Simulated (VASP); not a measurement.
# HPd2Rh2 in VASP: single point with r2SCAN

Aim: the single point of HPd2Rh2 with r2SCAN.

Everything below comes from runs of VASP 6.6.1. Logs are shortened: lines on timing, memory, paths and dates and some standing lists are left out, and cuts for length are marked.

## (1) The cell of the first run

The cell holds a slab with vacuum, 5 atoms: a = 2.758 Å, b = 2.758 Å, c = 25.743 Å, α = 90.00°, β = 90.00°, γ = 120.00°.

## (2) Single point, r2SCAN

Input file POSCAR:

```
HPd2Rh2
1.0
    2.7584299443      0.0000000000      0.0000000000
   -1.3792149721      2.3888704063      0.0000000000
    0.0000000000      0.0000000000     25.7428690750
Pd Rh H
2 2 1
Direct
    0.0000000000      0.0000000000      0.3398999534
    0.6666666667      0.3333333333      0.5145209732
    0.3333333333      0.6666666667      0.4272104633
    0.0000000000      0.0000000000      0.6018314831
    0.0000000000      0.0000000000      0.6618463587
```

Input file INCAR.step1:

```
PREC = Accurate ; ENCUT = 440
ISMEAR = -1 ; SIGMA = 0.3
LREAL = F ; LASPH = T
NELM = 120 ; LDIPOL = T
IDIPOL = 3 ; DIPOL = 0.5 0.5 0.509
NBANDS = 34 ; GGA = PE
ALGO = Normal ; EDIFF = 1E-5
LWAVE = T ; LCHARG = F
GGA_COMPAT = F ; NELMDL = -8
```

Input file INCAR.step2:

```
PREC = Accurate ; ENCUT = 440
EDIFF = 1E-6 ; ISMEAR = -1
SIGMA = 0.3 ; LREAL = F
LASPH = T ; NELM = 120
ALGO = Normal ; ISIF = 2
LWAVE = F ; LCHARG = T
LDIPOL = T ; IDIPOL = 3
DIPOL = 0.5 0.5 0.509 ; METAGGA = R2SCAN
LMIXTAU = T ; LELF = T
LVHAR = T ; LVACPOTAV = T
NBANDS = 34 ; ISTART = 1
GGA_COMPAT = F
```

Input file KPOINTS:

```
regular mesh
0
Gamma
  7 7 1
```

Potentials or basis: VASP PAW PBE potentials, release 64 (Pd, Rh_pv, H).

Run with:

```console
$ cat potpaw_PBE.64/Pd/POTCAR potpaw_PBE.64/Rh_pv/POTCAR potpaw_PBE.64/H/POTCAR > POTCAR
$ cp INCAR.step1 INCAR
$ mpirun -np 1 vasp_std > vasp.out
$ cp INCAR.step2 INCAR
$ mpirun -np 1 vasp_std > vasp.out
```

OUTCAR:

```text
PREC = Accurate
   ENCUT = 440
   EDIFF = 1E-6
   ISMEAR = -1
   LREAL = F
   LASPH = T
   NELM = 120
   ISIF = 2
   METAGGA = R2SCAN
   ISTART = 1

 ion  position               nearest neighbor table
   1  0.000  0.000  0.340-   3 2.75   3 2.75   3 2.75
   2  0.667  0.333  0.515-   4 2.75   3 2.75   3 2.75   4 2.75   4 2.75   3 2.75
   3  0.333  0.667  0.427-   1 2.75   2 2.75   2 2.75   1 2.75   1 2.75   2 2.75
   4  0.000  0.000  0.602-   5 1.54   2 2.75   2 2.75   2 2.75
   5  0.000  0.000  0.662-   4 1.54

  LATTYP: Found a hexagonal cell.
 ALAT       =     2.7584299443
 C/A-ratio  =     9.3324353327

  Lattice vectors:

 A1 = (   2.7584299443,   0.0000000000,   0.0000000000)
 A2 = (  -1.3792149721,   2.3888704063,   0.0000000000)
 A3 = (   0.0000000000,   0.0000000000,  25.7428690750)

Analysis of symmetry for initial positions (statically):
=====================================================================
 Subroutine PRICEL returns:
 Original cell was already a primitive cell.

 Routine SETGRP: Setting up the symmetry group for a
 hexagonal supercell.

 Subroutine GETGRP returns: Found  6 space group operations
 (whereof  6 operations were pure point group operations)
 out of a pool of 24 trial point group operations.

The static configuration has the point symmetry C_3v.

Analysis of symmetry for dynamics (positions and initial velocities):
=====================================================================
 Subroutine PRICEL returns:
 Original cell was already a primitive cell.

 Routine SETGRP: Setting up the symmetry group for a
 hexagonal supercell.

 Subroutine GETGRP returns: Found  6 space group operations
 (whereof  6 operations were pure point group operations)
 out of a pool of 24 trial point group operations.

The dynamic configuration has the point symmetry C_3v.

 Subroutine INISYM returns: Found  6 space group operations
 (whereof  6 operations are pure point group operations),
 and found     1 'primitive' translations

----------------------------------------------------------------------------------------

                                     Primitive cell

  volume of cell :     169.6335

  direct lattice vectors                    reciprocal lattice vectors
     2.758429944  0.000000000  0.000000000     0.362525067  0.209303945  0.000000000
    -1.379214972  2.388870406  0.000000000     0.000000000  0.418607890  0.000000000
     0.000000000  0.000000000 25.742869075     0.000000000  0.000000000  0.038845709

  length of vectors
     2.758429944  2.758429944 25.742869075     0.418607890  0.418607890  0.038845709

  position of ions in fractional coordinates (direct lattice)
     0.000000000  0.000000000  0.339899953
     0.666666667  0.333333333  0.514520973
     0.333333333  0.666666667  0.427210463
     0.000000000  0.000000000  0.601831483
     0.000000000  0.000000000  0.661846359

  ion indices of the primitive-cell ions
   primitive index   ion index
                 1           1
                 2           2
                 3           3
                 4           4
                 5           5

----------------------------------------------------------------------------------------

 KPOINTS: regular mesh

Automatic generation of k-mesh.
 Grid dimensions read from file:
 generate k-points for:    7    7    1

 Generating k-lattice:

  Cartesian coordinates                     Fractional coordinates (reciprocal lattice)
     0.051789295  0.029900564  0.000000000     0.142857143  0.000000000  0.000000000
     0.000000000  0.059801127  0.000000000     0.000000000  0.142857143  0.000000000
     0.000000000  0.000000000  0.038845709     0.000000000  0.000000000  1.000000000

  Length of vectors
     0.059801127  0.059801127  0.038845709

  Shift w.r.t. Gamma in fractional coordinates (k-lattice)
     0.000000000  0.000000000  0.000000000

 Subroutine IBZKPT returns following result:
 ===========================================

 Found      8 irreducible k-points:

 Following reciprocal coordinates:
            Coordinates               Weight
  0.000000  0.000000  0.000000      1.000000
  0.142857  0.000000  0.000000      6.000000
  0.285714  0.000000  0.000000      6.000000
  0.428571 -0.000000  0.000000      6.000000
  0.142857  0.142857  0.000000      6.000000
  0.285714  0.142857  0.000000     12.000000
  0.428571  0.142857  0.000000      6.000000
  0.285714  0.285714  0.000000      6.000000
   k-points           NKPTS =      8   k-points in BZ     NKDIM =      8   number of bands    NBANDS=     34
   number of dos      NEDOS =    301   number of ions     NIONS =      5
   total plane-waves  NPLWV =  72000
   dimension x,y,z NGX =    20 NGY =   20 NGZ =  180
   dimension x,y,z NGXF=    40 NGYF=   40 NGZF=  360
   ions per type =               2   2   1
   NGX,Y,Z   is equivalent  to a cutoff of  12.05, 12.05, 11.62 a.u.
   NGXF,Y,Z  is equivalent  to a cutoff of  24.11, 24.11, 23.25 a.u.
 SYSTEM =  unknown system
   PREC   = accura    normal or accurate (medium, high low for compatibility)
   ISTART =      1    job   : 0-new  1-cont  2-samecut
   ICHARG =      0    charge: 1-file 2-atom 10-const
   ISPIN  =      1    spin polarized calculation?
   LNONCOLLINEAR =      F non collinear calculations
   LSORBIT =      F    spin-orbit coupling
   LASPH  =      T    aspherical Exc in radial PAW
   ENCUT  =  440.0 eV  32.34 Ry    5.69 a.u.   4.72  4.72 44.03*2*pi/ulx,y,z
   NELM   =    120;   NELMIN=  2; NELMDL=  0     # of ELM steps
   EDIFF  = 0.1E-05   stopping-criterion for ELM
   LREAL  =      F    real-space projection
   EDIFFG = 0.1E-04   stopping-criterion for IOM
   NSW    =      0    number of steps for IOM
   IBRION =     -1    ionic relax: 0-MD 1-quasi-New 2-CG
   NFREE  =      0    steps in history (QN), initial steepest desc. (CG)
   ISIF   =      2    stress and relaxation
   ISYM   =      2    0-nonsym 1-usesym 2-fastsym
   POTIM  = 0.5000    time-step for ionic-motion
   TEBEG  =    0.0;   TEEND  =   0.0 temperature during run
   PSTRESS=    0.0 pullay stress
   NELECT =      51.0000    total number of electrons
   NUPDOWN=      -1.0000    fix difference up-down
   EMIN   =  10.00;   EMAX   =-10.00  energy-range for DOS
   EFERMI =   0.00;   METHOD = LEGACY
   ISMEAR =    -1;   SIGMA  =   0.30  broadening in eV -4-tet -1-fermi 0-gaus
   EFERMI_NEDOS =   21; number of points for ismear=-14 and -15
   IALGO  =     38    algorithm
   IMIX   =      4    mixing-type and parameters
     AMIX     =   0.40;   BMIX     =  1.00
     AMIX_MAG =   1.60;   BMIX_MAG =  1.00
  volume/ion in A,a.u.               =      33.93       228.95
  Fermi-wavevector in a.u.,A,eV,Ry     =   1.096717  2.072494 16.364913  1.202787
  Thomas-Fermi vector in A             =   2.233064
   LORBIT       =      0    0 simple, 1 ext, 2 COOP (PROOUT), +10 PAW based schemes
   METAGGA = R2SCAN    functional components
   LHFCALC =     F    Hartree Fock is set to
   AEXX    =    0.0000 exact exchange contribution
   IVDW    =     0    specifies the selected vdW correction
   LEPSILON=     F    determine dielectric tensor
   LRPA    =     F    only Hartree local field effects (RPA)
 non-spin polarized calculation
  energy-cutoff  :      440.00
  volume of cell :      169.63
 maximum number of plane-waves:      3570
 NGX is ok and might be reduce to    20

 dipolmoment           0.000000      0.000000     -0.027877 electrons x Angstroem

 number of electron      50.9999997 magnetization

 dipolmoment           0.000000      0.000000      0.028137 electrons x Angstroem

 Free energy of the ion-electron system (eV)
  ---------------------------------------------------
  ext. energy  EPLUGINS =         0.00000000
  ---------------------------------------------------
  free energy    TOTEN  =       -96.90416949 eV

  energy without entropy =      -95.34560479  energy(sigma->0) =      -96.12488714

 E-fermi :   0.1017     XC(G=0):  -5.7962

 val. band max:       -0.0017035249   @ k =   0.1429   0.1429   0.0000
 cond. band min:       0.1550371238   @ k =   0.4286  -0.0000   0.0000
 fundamental gap:      0.1567406487
 Fermi energy:         0.1017415842

 k-point     1 :       0.0000    0.0000    0.0000
  band No.  band energies     occupation
      1     -47.5792      2.00000
      2     -47.5654      2.00000
      3     -47.3552      2.00000
      4     -47.3552      2.00000
      5     -47.2140      2.00000
      6     -47.2140      2.00000
[... 26 lines left out ...]
     33       5.6346      0.00000
     34       6.2002      0.00000

 k-point     2 :       0.1429    0.0000    0.0000
  band No.  band energies     occupation
      1     -47.5677      2.00000
      2     -47.5537      2.00000
      3     -47.4435      2.00000
      4     -47.3764      2.00000
      5     -47.3015      2.00000
      6     -47.2351      2.00000
[... 26 lines left out ...]
     33       6.1786      0.00000
     34       6.7847      0.00000

 k-point     3 :       0.2857    0.0000    0.0000
  band No.  band energies     occupation
      1     -47.6389      2.00000
      2     -47.5419      2.00000
      3     -47.5273      2.00000
      4     -47.4951      2.00000
      5     -47.4239      2.00000
      6     -47.2821      2.00000
[... 26 lines left out ...]
     33       7.7568      0.00000
     34       8.4848      0.00000

 k-point     4 :       0.4286   -0.0000    0.0000
  band No.  band energies     occupation
      1     -47.7929      2.00000
      2     -47.6478      2.00000
      3     -47.5210      2.00000
      4     -47.5060      2.00000
      5     -47.4617      2.00000
      6     -47.3195      2.00000
[... 26 lines left out ...]
     33       8.6183      0.00000
     34       9.7388      0.00000

 k-point     5 :       0.1429    0.1429    0.0000
  band No.  band energies     occupation
      1     -47.5727      2.00000
      2     -47.5490      2.00000
      3     -47.5346      2.00000
      4     -47.4294      2.00000
      5     -47.4234      2.00000
      6     -47.2816      2.00000
[... 26 lines left out ...]
     33       7.2441      0.00000
     34       7.9464      0.00000

 k-point     6 :       0.2857    0.1429    0.0000
  band No.  band energies     occupation
      1     -47.7221      2.00000
      2     -47.5776      2.00000
      3     -47.5255      2.00000
      4     -47.5108      2.00000
      5     -47.4912      2.00000
      6     -47.3488      2.00000
[... 26 lines left out ...]
     33       9.3187      0.00000
     34       9.5795      0.00000

 k-point     7 :       0.4286    0.1429    0.0000
  band No.  band energies     occupation
      1     -47.7869      2.00000
      2     -47.6418      2.00000
      3     -47.5222      2.00000
      4     -47.5152      2.00000
      5     -47.5001      2.00000
      6     -47.3795      2.00000
[... 26 lines left out ...]
     33       8.6110      0.00000
     34      10.1336      0.00000

 k-point     8 :       0.2857    0.2857    0.0000
  band No.  band energies     occupation
      1     -47.7260      2.00000
      2     -47.6084      2.00000
      3     -47.5814      2.00000
      4     -47.5126      2.00000
      5     -47.4975      2.00000
      6     -47.4649      2.00000
[... 26 lines left out ...]
     33       8.9514      0.00000
     34       9.2664      0.00000

------------------------ aborting loop because EDIFF is reached ----------------------------------------

  FORCE on cell =-STRESS in cart. coord.  units (eV):
  Direction    XX          YY          ZZ          XY          YZ          ZX
  --------------------------------------------------------------------------------------
  -------------------------------------------------------------------------------------
  Total       -3.5783815     -3.5783815     -0.5252908     -0.0000000      0.0000000     -0.0000000
  in kB      -33.7975892    -33.7975892     -4.9613384     -0.0000000      0.0000000     -0.0000000
  external PRESSURE =     -24.1855056 kB  Pullay stress =       0.0000000 kB

 VOLUME and BASIS-vectors are now :
 -----------------------------------------------------------------------------
  energy-cutoff  :      440.00
  volume of cell :      169.63
      direct lattice vectors                 reciprocal lattice vectors
     2.758429944  0.000000000  0.000000000     0.362525067  0.209303945  0.000000000
    -1.379214972  2.388870406  0.000000000     0.000000000  0.418607890  0.000000000
     0.000000000  0.000000000 25.742869075     0.000000000  0.000000000  0.038845709

 POSITION                                       TOTAL-FORCE (eV/Angst)
 -----------------------------------------------------------------------------------
      0.00000      0.00000      8.75000        -0.000000     -0.000000      0.193495
      1.37921      0.79629     13.24525         0.000000     -0.000000     -0.124146
     -0.00000      1.59258     10.99762        -0.000000      0.000000     -0.108237
      0.00000      0.00000     15.49287        -0.000000      0.000000     -0.041477
      0.00000      0.00000     17.03782        -0.000000      0.000000      0.080366
 -----------------------------------------------------------------------------------
    total drift:                               -0.000000      0.000000      0.002868

  FREE ENERGIE OF THE ION-ELECTRON SYSTEM (eV)
  ---------------------------------------------------
  free  energy   TOTEN  =       -96.9041694891 eV

  energy  without entropy=      -95.3456047870  energy(sigma->0) =      -96.12488714

 vacuum level on the upper side and lower side of the slab         5.840         5.067
```

Wall time 5.4 min (1 thread of Intel Xeon 8481C, shared host); peak memory 0.29 GiB.

Results:

* Free energy: -96.9042 eV
* Largest force: 0.193 eV/Å
* Band gap on the k mesh: zero (an odd number of electrons rules out a gap without spin polarisation)

Forces in eV/Å, atoms in the order of the input:
```
Pd   0.000  0.000  0.193
Pd   0.000  0.000 -0.124
Rh   0.000  0.000 -0.108
Rh   0.000  0.000 -0.041
H    0.000  0.000  0.080
```

Caveat: the k points lie up to 0.38 Å⁻¹ apart, too coarse for converged energies and pressures of a metal; so wide a smearing shifts energies and pressures; the PAW data sets were made with another functional, which shifts forces and pressure a little.

The gap in the log of VASP goes by the Fermi energy; the results here count the filled bands.